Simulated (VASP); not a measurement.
Write the native input for VASP 6.6.1 that does the following.

```
Task                   : single point
Functional             : PBE
Dispersion             : D3(BJ)
Potentials or basis    : VASP PAW PBE potentials, release 64 (Al, As)
Cutoff                 : 400 eV
k mesh                 : 9 × 9 × 1
Occupations            : gaussian, width 0.02 eV
Spin                   : no spin polarisation
Dipole correction      : yes
Further INCAR settings : ALGO = Normal; EDIFF = 1e-06; NBANDS = 11; NELMDL = -8
```

The structure of AlAs lies in POSCAR:

```
AlAs
1.0
    3.8130000000      0.0000000000      0.0000000000
   -1.9065000000      3.3021548646      0.0000000000
    0.0000000000      0.0000000000     28.0000000000
Al As
1 1
Direct
    0.3333333333      0.6666666667      0.5178571429
    0.6666666667      0.3333333333      0.4821428571
```

These files were run (other wordings do the same):

INCAR

```
ALGO = Normal ; DIPOL = 0.5 0.5 0.500
EDIFF = 1E-6 ; ENCUT = 400
GGA = PE ; GGA_COMPAT = False
IDIPOL = 3 ; ISIF = 2
ISMEAR = 0 ; IVDW = 12
LASPH = True ; LCHARG = False
LDIPOL = True ; LREAL = False
LWAVE = False ; NBANDS = 11
NELM = 120 ; NELMDL = -8
PREC = Accurate ; SIGMA = 0.02
```

KPOINTS

```
k-points
0
Gamma
  9 9 1
```

Potentials or basis: VASP PAW PBE potentials, release 64 (Al, As).

Launch:

```bash
$ cat potpaw_PBE.64/Al/POTCAR potpaw_PBE.64/As/POTCAR > POTCAR
$ mpirun -np 1 vasp_std > vasp.out
```

Results of the run:

```
Largest force              : 1.378 eV/Å
Band gap on the k mesh     : 0.50 eV (least direct gap 0.66 eV)
Dispersion energy per atom : -0.147 eV
```

Caveat: semilocal functionals underestimate gaps, and a narrow one can read as zero.

It took 75 s on 1 thread of Intel Xeon 8481C, on a shared host, peak memory 0.37 GiB.
